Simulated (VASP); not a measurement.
**AlCo3: single point with PBEsol**

Crystal: AlCo3.

```
Al Co
1.0
     3.57495    0.00000    0.00000
     0.00000    3.57495    0.00000
     0.00000    0.00000    3.57495
Al Co
1 3
Direct
  0.00000 0.00000 0.00000
  0.50000 0.50000 0.00000
  0.50000 0.00000 0.50000
  0.00000 0.50000 0.50000
```

```yaml
Program: VASP 6.6.1
Task: single point
Functional: PBEsol
Potentials_or_basis: VASP PAW PBE potentials, release 64 (Al, Co)
Cutoff: 520 eV
k_mesh: 12 × 12 × 12
Occupations: gaussian, width 0.1 eV
Spin: no spin polarisation
Dipole_correction: no
Further_INCAR_settings: ALGO = Normal; EDIFF = 1e-06; NBANDS = 23
```

```yaml
Pressure: -13.9 GPa
Band_gap_on_the_k_mesh: zero (bands 15 and 16 overlap by 1.02 eV)
```

Levels at points of the mesh, in eV from the Fermi level:
```tsv
k point	band 12	band 13	band 14	band 15	band 16	band 17	band 18	band 19
(0.00, 0.00, 0.00)	0.06	0.51	0.73	0.73	0.73	1.05	1.05	1.05
(0.50, 0.00, 0.00)	-0.67	-0.59	-0.59	-0.41	0.14	0.73	5.92	5.92
(0.50, 0.50, 0.00)	-0.77	-0.77	-0.70	-0.30	-0.29	0.00	1.61	1.61
(0.50, 0.50, 0.50)	-0.79	-0.79	-0.42	-0.42	0.01	0.53	0.53	0.53
```

Run time: 33 s on 1 thread of Intel(R) Xeon(R) 6975P-C (Granite Rapids) (shared host), peak memory 0.2 GiB.

Caveat: the cell stands under tension; the PAW data sets were made with another functional, which shifts forces and pressure a little; the run has no spin polarisation. Spin polarisation is off, so any magnetic state and its effect on volume and gap are missing.
